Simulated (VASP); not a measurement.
# Ti (Fmmm) in VASP: single point with r2SCAN

Aim: the single point of Ti with r2SCAN.

Program: VASP 6.6.1. These are calculated values, not measurements. Logs are shortened: lines on timing, memory, paths and dates and some standing lists are left out, and cuts for length are marked.

**1. The cell of the first run**

Symmetry: Fmmm, No. 69, orthorhombic system. The conventional cell has a = 3.908 Å, b = 4.060 Å, c = 4.212 Å, α = 90.00°, β = 90.00°, γ = 90.00°. Ti (site symmetry mmm) has 12 Ti at 2.82 to 2.93 Å within 3.7 Å.

**2. Single point, r2SCAN (strain +0.0375 x Voigt [1, -1, 0, 0, 0, 0])**

POSCAR reads:

```
Ti
1.0
    0.0000000000      1.9538750000      2.0300000000
    2.1061250000      0.0000000000      2.0300000000
    2.1061250000      1.9538750000      0.0000000000
Ti
1
Direct
    0.0000000000      0.0000000000      0.0000000000
```

INCAR.step1 reads:

```
  PREC = Accurate
  ENCUT = 520
  ISMEAR = 0
  SIGMA = 0.15
  LREAL = False
  LASPH = True
  NELM = 80
  NBANDS = 12
  GGA = PE
  ALGO = Normal
  EDIFF = 1E-4
  LWAVE = True
  LCHARG = False
```

INCAR.step2 reads:

```
  PREC = Accurate
  ENCUT = 520
  EDIFF = 1E-6
  ISMEAR = 0
  SIGMA = 0.15
  LREAL = False
  LASPH = True
  NELM = 80
  ALGO = Normal
  ISIF = 2
  LWAVE = False
  LCHARG = False
  METAGGA = R2SCAN
  LMIXTAU = True
  NBANDS = 12
  ISTART = 1
```

KPOINTS reads:

```
Automatic mesh
0
Gamma
  20 20 20
```

Potentials or basis: VASP PAW PBE potentials, release 64 (Ti_sv).

On the command line:

```bash
cat potpaw_PBE.64/Ti_sv/POTCAR > POTCAR
cp INCAR.step1 INCAR
mpirun -np 1 vasp_std > vasp.out
cp INCAR.step2 INCAR
mpirun -np 1 vasp_std > vasp.out
```

OUTCAR:

```text
PREC = Accurate
   ENCUT = 520
   EDIFF = 1E-6
   ISMEAR = 0
   LREAL = False
   LASPH = True
   NELM = 80
   ISIF = 2
   METAGGA = R2SCAN
   ISTART = 1

 ion  position               nearest neighbor table
   1  0.000  0.000  0.000-

  LATTYP: Found a face centered orthorhombic cell.
 ALAT       =     3.9077500000
 B/A-ratio  =     1.0389610390
 C/A-ratio  =     1.0779220779

  Lattice vectors:

 A1 = (  -2.1061250000,   0.0000000000,  -2.0300000000)
 A2 = (  -2.1061250000,   1.9538750000,   0.0000000000)
 A3 = (   0.0000000000,   1.9538750000,  -2.0300000000)

Analysis of symmetry for initial positions (statically):
=====================================================================
 Subroutine PRICEL returns:
 Original cell was already a primitive cell.

 Routine SETGRP: Setting up the symmetry group for a
 face centered orthorhombic supercell.

 Subroutine GETGRP returns: Found  8 space group operations
 (whereof  8 operations were pure point group operations)
 out of a pool of  8 trial point group operations.

The static configuration has the point symmetry D_2h.

Analysis of symmetry for dynamics (positions and initial velocities):
=====================================================================
 Subroutine PRICEL returns:
 Original cell was already a primitive cell.

 Routine SETGRP: Setting up the symmetry group for a
 face centered orthorhombic supercell.

 Subroutine GETGRP returns: Found  8 space group operations
 (whereof  8 operations were pure point group operations)
 out of a pool of  8 trial point group operations.

The dynamic configuration has the point symmetry D_2h.

 Subroutine INISYM returns: Found  8 space group operations
 (whereof  8 operations are pure point group operations),
 and found     1 'primitive' translations

----------------------------------------------------------------------------------------

                                     Primitive cell

  volume of cell :      16.7073

  direct lattice vectors                    reciprocal lattice vectors
     0.000000000  1.953875000  2.030000000    -0.237402813  0.255901734  0.246305419
     2.106125000  0.000000000  2.030000000     0.237402813 -0.255901734  0.246305419
     2.106125000  1.953875000  0.000000000     0.237402813  0.255901734 -0.246305419

  length of vectors
     2.817539266  2.925177348  2.872871391     0.427214410  0.427214410  0.427214410

[... 85 lines left out ...]
   ISYM   =      2    0-nonsym 1-usesym 2-fastsym
   POTIM  = 0.5000    time-step for ionic-motion
   TEBEG  =    0.0;   TEEND  =   0.0 temperature during run
   PSTRESS=    0.0 pullay stress
   NELECT =      12.0000    total number of electrons
   NUPDOWN=      -1.0000    fix difference up-down
   EMIN   =  10.00;   EMAX   =-10.00  energy-range for DOS
   EFERMI =   0.00;   METHOD = LEGACY
   ISMEAR =     0;   SIGMA  =   0.15  broadening in eV -4-tet -1-fermi 0-gaus
   EFERMI_NEDOS =   21; number of points for ismear=-14 and -15
   IALGO  =     38    algorithm
   IMIX   =      4    mixing-type and parameters
     AMIX     =   0.40;   BMIX     =  1.00
     AMIX_MAG =   1.60;   BMIX_MAG =  1.00
  volume/ion in A,a.u.               =      16.71       112.75
  Fermi-wavevector in a.u.,A,eV,Ry     =   1.466109  2.770544 29.245391  2.149476
  Thomas-Fermi vector in A             =   2.581886
   LORBIT       =      0    0 simple, 1 ext, 2 COOP (PROOUT), +10 PAW based schemes
   METAGGA = R2SCAN    functional components
   LHFCALC =     F    Hartree Fock is set to
   AEXX    =    0.0000 exact exchange contribution
   IVDW    =     0    specifies the selected vdW correction
   LEPSILON=     F    determine dielectric tensor
   LRPA    =     F    only Hartree local field effects (RPA)
 non-spin polarized calculation
 Gauss-broadening in eV      SIGMA  =   0.15
  energy-cutoff  :      520.00
  volume of cell :       16.71
 maximum number of plane-waves:       467
 NGX is ok and might be reduce to    24

 number of electron      12.0000002 magnetization

 Free energy of the ion-electron system (eV)
  ---------------------------------------------------
  ext. energy  EPLUGINS =         0.00000000
  ---------------------------------------------------
  free energy    TOTEN  =       -12.87237105 eV

  energy without entropy =      -12.85444723  energy(sigma->0) =      -12.86340914

 E-fermi :   8.6466     XC(G=0): -12.6107

 val. band max:        8.6464357778   @ k =   0.1000  -0.2000   0.0500
 cond. band min:       8.6488664294   @ k =   0.3500   0.0000   0.0000
 fundamental gap:      0.0024306516
 Fermi energy:         8.6466299746

 k-point     1 :       0.0000    0.0000    0.0000
  band No.  band energies     occupation
      1     -50.3186      2.00000
      2     -25.0766      2.00000
      3     -25.0733      2.00000
      4     -25.0719      2.00000
      5       2.1030      2.00000
      6       9.3939      0.00000
      7       9.7201      0.00000
      8      10.0000      0.00000
      9      11.2410      0.00000
     10      11.8516      0.00000
     11      24.7233      0.00000
     12      28.7510      0.00000
[... 331 lines left out ...]
 k-point    24 :      -0.3500    0.0500   -0.0000
  band No.  band energies     occupation
      1     -50.1907      2.00000
      2     -25.7357      2.00000
      3     -25.1960      2.00000
      4     -25.1342      2.00000
      5       5.4336      2.00000
      6       8.6429      1.02810
      7       9.4485      0.00000
      8      10.0737      0.00000
      9      12.0527      0.00000
     10      12.5001      0.00000
     11      19.4849      0.00000
     12      24.4498      0.00000

 [... further k-points ...]

------------------------ aborting loop because EDIFF is reached ----------------------------------------

  FORCE on cell =-STRESS in cart. coord.  units (eV):
  Direction    XX          YY          ZZ          XY          YZ          ZX
  --------------------------------------------------------------------------------------
  -------------------------------------------------------------------------------------
  Total        0.3953188      0.6389555      0.5093736      0.0000000     -0.0000000      0.0000000
  in kB       37.9097631     61.2737181     48.8472414      0.0000000     -0.0000000      0.0000000
  external PRESSURE =      49.3435742 kB  Pullay stress =       0.0000000 kB

 VOLUME and BASIS-vectors are now :
 -----------------------------------------------------------------------------
  energy-cutoff  :      520.00
  volume of cell :       16.71
      direct lattice vectors                 reciprocal lattice vectors
     0.000000000  1.953875000  2.030000000    -0.237402813  0.255901734  0.246305419
     2.106125000  0.000000000  2.030000000     0.237402813 -0.255901734  0.246305419
     2.106125000  1.953875000  0.000000000     0.237402813  0.255901734 -0.246305419

 POSITION                                       TOTAL-FORCE (eV/Angst)
 -----------------------------------------------------------------------------------
      0.00000      0.00000      0.00000         0.000000     -0.000000      0.000000
 -----------------------------------------------------------------------------------
    total drift:                               -0.000000      0.000000     -0.000000

  FREE ENERGIE OF THE ION-ELECTRON SYSTEM (eV)
  ---------------------------------------------------
  free  energy   TOTEN  =       -12.8723710480 eV

  energy  without entropy=      -12.8544472292  energy(sigma->0) =      -12.86340914
```

OUTCAR.step1:

```text
PREC = Accurate
   ENCUT = 520
   ISMEAR = 0
   LREAL = False
   LASPH = True
   NELM = 80
[... 577 lines left out ...]

 POSITION                                       TOTAL-FORCE (eV/Angst)
 -----------------------------------------------------------------------------------
      0.00000      0.00000      0.00000         0.000000      0.000000      0.000000
 -----------------------------------------------------------------------------------
    total drift:                                0.000000     -0.000000     -0.000000

  FREE ENERGIE OF THE ION-ELECTRON SYSTEM (eV)
  ---------------------------------------------------
  free  energy   TOTEN  =        -7.7740338834 eV

  energy  without entropy=       -7.7541904756  energy(sigma->0) =       -7.76411218
```

OSZICAR.step1:

```text
N       E                     dE             d eps       ncg     rms          rms(c)
DAV:   1     0.866831603631E+02    0.86683E+02   -0.65591E+03 28060   0.122E+03
DAV:   2    -0.442638097403E+01   -0.91110E+02   -0.88685E+02 28436   0.298E+02
DAV:   3    -0.863680422593E+01   -0.42104E+01   -0.41665E+01 38696   0.650E+01
DAV:   4    -0.873026580861E+01   -0.93462E-01   -0.93356E-01 31832   0.844E+00
DAV:   5    -0.873258081964E+01   -0.23150E-02   -0.23149E-02 33604   0.117E+00    0.863E+00
DAV:   6    -0.777393404044E+01    0.95865E+00   -0.19622E+00 30628   0.211E+01    0.232E+00
DAV:   7    -0.776256836765E+01    0.11366E-01   -0.98600E-02 34348   0.373E+00    0.132E+00
DAV:   8    -0.777365923177E+01   -0.11091E-01   -0.39568E-02 28604   0.246E+00    0.158E-01
DAV:   9    -0.777397882135E+01   -0.31959E-03   -0.42027E-03 35424   0.722E-01    0.902E-02
DAV:  10    -0.777403388341E+01   -0.55062E-04   -0.24490E-04 29404   0.182E-01
   1 F= -.77740339E+01 E0= -.77641122E+01  d E =-.198434E-01
```

Wall time 8.5 min (1 thread of AMD EPYC 9R45 (Zen 5), shared host); peak memory 0.3 GiB.

Results:

```
Free energy            : -12.8724 eV
Pressure               : 4.9 GPa
Band gap on the k mesh : zero (bands 6 and 7 overlap by 1.55 eV)
```

Stress tensor (GPa, compression positive):
```
3.79 0.00 0.00
0.00 6.13 0.00
0.00 0.00 4.88
```

Levels at points of the mesh, in eV from the Fermi level:
| k point | band 3 | band 4 | band 5 | band 6 | band 7 | band 8 | band 9 | band 10 |
| --- | --- | --- | --- | --- | --- | --- | --- | --- |
| (0.00, 0.00, 0.00) | -33.72 | -33.72 | -6.54 | 0.75 | 1.07 | 1.35 | 2.59 | 3.20 |
| (0.50, 0.00, 0.00) | -33.85 | -33.79 | -2.79 | 0.58 | 0.66 | 1.27 | 3.88 | 4.14 |
| (0.50, 0.50, 0.00) | -34.05 | -33.94 | -2.79 | -1.83 | 3.00 | 4.02 | 4.02 | 4.49 |
| (0.50, 0.00, 0.50) | -34.07 | -34.01 | -2.78 | -1.99 | 3.83 | 4.06 | 4.15 | 4.41 |
| (0.00, 0.50, 0.50) | -33.97 | -33.93 | -2.79 | -1.75 | 2.27 | 4.08 | 4.15 | 4.36 |

Caveat: the cell differs from its parent crystal (strain +0.0375 x Voigt [1, -1, 0, 0, 0, 0]); the cell stands under pressure; the PAW data sets were made with another functional, which shifts forces and pressure a little.
